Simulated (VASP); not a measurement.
# Al3SiSe4 in VASP: a series of runs, part 2 of 2

VASP 6.6.1. Earlier steps stand in the parts before.

## Step 4: Single point, PBE

File INCAR:

```
SYSTEM = Al3SiSe4
PREC = Accurate ; ENCUT = 520
EDIFF = 1E-6 ; ISMEAR = 0
SIGMA = 0.1 ; LREAL = .FALSE.
LASPH = .TRUE. ; NELM = 60
ALGO = Normal ; ISIF = 2
LWAVE = .FALSE. ; LCHARG = .FALSE.
GGA = PE ; NBANDS = 28
```

File KPOINTS:

```
regular mesh
0
G
  10 10 10
  0 0 0
```

File POSCAR:

```
Al3SiSe4
1.0
   -2.7360814577      2.7360814577      5.4561407662
    2.7360814577     -2.7360814577      5.4561407662
    2.7360814577      2.7360814577     -5.4561407662
Al Si Se
3 1 4
Direct
    0.7500000000      0.2500000000      0.5000000000
    0.0000000000      0.0000000000      0.0000000000
    0.2500000000      0.7500000000      0.5000000000
    0.5000000000      0.5000000000      0.0000000000
    0.5000000000      0.0000000000      0.5000000000
    0.7522503905      0.7522503905      0.0000000000
    0.0000000000      0.5000000000      0.5000000000
    0.2477496095      0.2477496095      0.0000000000
```

Potentials or basis: VASP PAW PBE potentials, release 64 (Al, Si, Se).

Launch:

```
$ cat potpaw_PBE.64/Al/POTCAR potpaw_PBE.64/Si/POTCAR potpaw_PBE.64/Se/POTCAR > POTCAR
$ mpirun -np 1 vasp_std > vasp.out
```

OUTCAR:

```text
SYSTEM = Al3SiSe4
   PREC = Accurate
   ENCUT = 520
   EDIFF = 1E-6
   ISMEAR = 0
   LREAL = .FALSE.
   LASPH = .TRUE.
   NELM = 60
   ISIF = 2
   GGA = PE

 ion  position               nearest neighbor table
   1  0.750  0.250  0.500-   5 2.73   7 2.73   6 2.74   8 2.74   6 2.74   8 2.74
   2  0.000  0.000  0.000-   6 2.70   8 2.70   7 2.74   5 2.74   7 2.74   5 2.74
   3  0.250  0.750  0.500-   5 2.73   7 2.73   6 2.74   8 2.74   6 2.74   8 2.74
   4  0.500  0.500  0.000-   5 2.74   7 2.74   5 2.74   7 2.74   6 2.75   8 2.75
   5  0.500  0.000  0.500-   1 2.73   3 2.73   2 2.74   4 2.74   4 2.74   2 2.74
   6  0.752  0.752  0.000-   2 2.70   1 2.74   3 2.74   1 2.74   3 2.74   4 2.75
   7  0.000  0.500  0.500-   1 2.73   3 2.73   2 2.74   4 2.74   2 2.74   4 2.74
   8  0.248  0.248  0.000-   2 2.70   3 2.74   1 2.74   1 2.74   3 2.74   4 2.75

  LATTYP: Found a body centered tetragonal cell.
 ALAT       =     5.4721629154
 C/A-ratio  =     1.9941441257

  Lattice vectors:

 A1 = (  -2.7360814577,   2.7360814577,   5.4561407662)
 A2 = (   2.7360814577,  -2.7360814577,   5.4561407662)
 A3 = (   2.7360814577,   2.7360814577,  -5.4561407662)

[... 195 lines left out ...]
  band No.  band energies     occupation
      1      -8.9999      2.00000
      2      -7.3207      2.00000
      3      -7.2933      2.00000
      4      -7.2489      2.00000
      5      -0.9226      2.00000
      6      -0.5156      2.00000
[... 733 lines left out ...]
     27       9.5705      0.00000
     28      10.3141      0.00000

 [... further k-points ...]

------------------------ aborting loop because EDIFF is reached ----------------------------------------

  FORCE on cell =-STRESS in cart. coord.  units (eV):
  Direction    XX          YY          ZZ          XY          YZ          ZX
  --------------------------------------------------------------------------------------
  -------------------------------------------------------------------------------------
  Total        0.0149638      0.0149638      0.0394170      0.0000000      0.0000000      0.0000000
  in kB        0.1467400      0.1467400      0.3865369      0.0000000      0.0000000      0.0000000
  external PRESSURE =       0.2266723 kB  Pullay stress =       0.0000000 kB

 VOLUME and BASIS-vectors are now :
 -----------------------------------------------------------------------------
  energy-cutoff  :      520.00
  volume of cell :      163.38
      direct lattice vectors                 reciprocal lattice vectors
    -2.736081458  2.736081458  5.456140766     0.000000000  0.182743097  0.091639864
     2.736081458 -2.736081458  5.456140766     0.182743097  0.000000000  0.091639864
     2.736081458  2.736081458 -5.456140766     0.182743097  0.182743097  0.000000000

 POSITION                                       TOTAL-FORCE (eV/Angst)
 -----------------------------------------------------------------------------------
     -0.00000      2.73608      2.72807        -0.000000     -0.000000     -0.000000
      0.00000      0.00000      0.00000        -0.000000     -0.000000     -0.000000
      2.73608     -0.00000      2.72807        -0.000000     -0.000000     -0.000000
      0.00000      0.00000      5.45614        -0.000000     -0.000000     -0.000000
      0.00000      2.73608      0.00000        -0.000000     -0.000000     -0.000000
      0.00000      0.00000      8.20877         0.000000      0.000000      0.007422
      2.73608      0.00000      0.00000        -0.000000     -0.000000     -0.000000
      0.00000      0.00000      2.70351         0.000000      0.000000     -0.007422
 -----------------------------------------------------------------------------------
    total drift:                                0.000000     -0.000000      0.000000

  FREE ENERGIE OF THE ION-ELECTRON SYSTEM (eV)
  ---------------------------------------------------
  free  energy   TOTEN  =       -32.9814208131 eV

  energy  without entropy=      -32.9645672014  energy(sigma->0) =      -32.97299401
```

stdout:

```text
POSCAR found type information on POSCAR AlSiSe
 POSCAR found :  3 types and       8 ions
 scaLAPACK will be used
 LDA part: xc-table for (Slater+PW92), standard interpolation
 POSCAR, INCAR and KPOINTS ok, starting setup
 FFT: planning ... GRIDC
 FFT: planning ... GRID_SOFT
 FFT: planning ... GRID
 WAVECAR not read
 entering main loop
```

Wall time 7.8 min (1 thread of Intel Xeon 6975P-C (Granite Rapids), shared host); peak memory 0.61 GiB.

What came out:

```yaml
Free_energy: -32.9814 eV
Pressure: 0.0 GPa
Largest_force: 0.007 eV/Å
Band_gap_on_the_k_mesh: zero (an odd number of electrons rules out a gap without spin polarisation)
```

Forces in eV/Å, atoms in the order of the input:
```
Al   0.000  0.000  0.000
Al   0.000  0.000  0.000
Al   0.000  0.000  0.000
Si   0.000  0.000  0.000
Se   0.000  0.000  0.000
Se   0.000  0.000  0.007
Se   0.000  0.000  0.000
Se   0.000  0.000 -0.007
```

Caveat: an odd number of electrons without spin polarisation forces a metal; a magnetic or distorted state may lie lower.

## Step 5: Overview

```tsv
cell	k mesh	smearing	gap on the mesh (eV)	pressure (GPa)	largest force (eV/Å)
a = 5.472, b = 5.472, c = 6.689 Å, angles 114.1, 114.1, 90.0°, 8 atoms, atomic positions A	4 × 4 × 4	gaussian 0.2 eV	none	0.1	0.18
a = 5.482, b = 5.481, c = 6.686 Å, angles 114.2, 114.2, 90.0°, 8 atoms, atomic positions B	4 × 4 × 4	gaussian 0.2 eV	none	0.0	-
a = 6.689 Å, angles 131.7, 131.7, 70.7°, 8 atoms, atomic positions A	10 × 10 × 10	gaussian 0.1 eV	none	0.0	0.01
```

Alike in all rows: task single point; level PBE; potentials or basis VASP PAW PBE potentials, release 64 (Al, Si, Se); no spin polarisation; cutoff (eV) 520.

Caveats: an odd number of electrons without spin polarisation forces a metal; a magnetic or distorted state may lie lower.

Absolute energies hang on the potentials; compare differences alone.
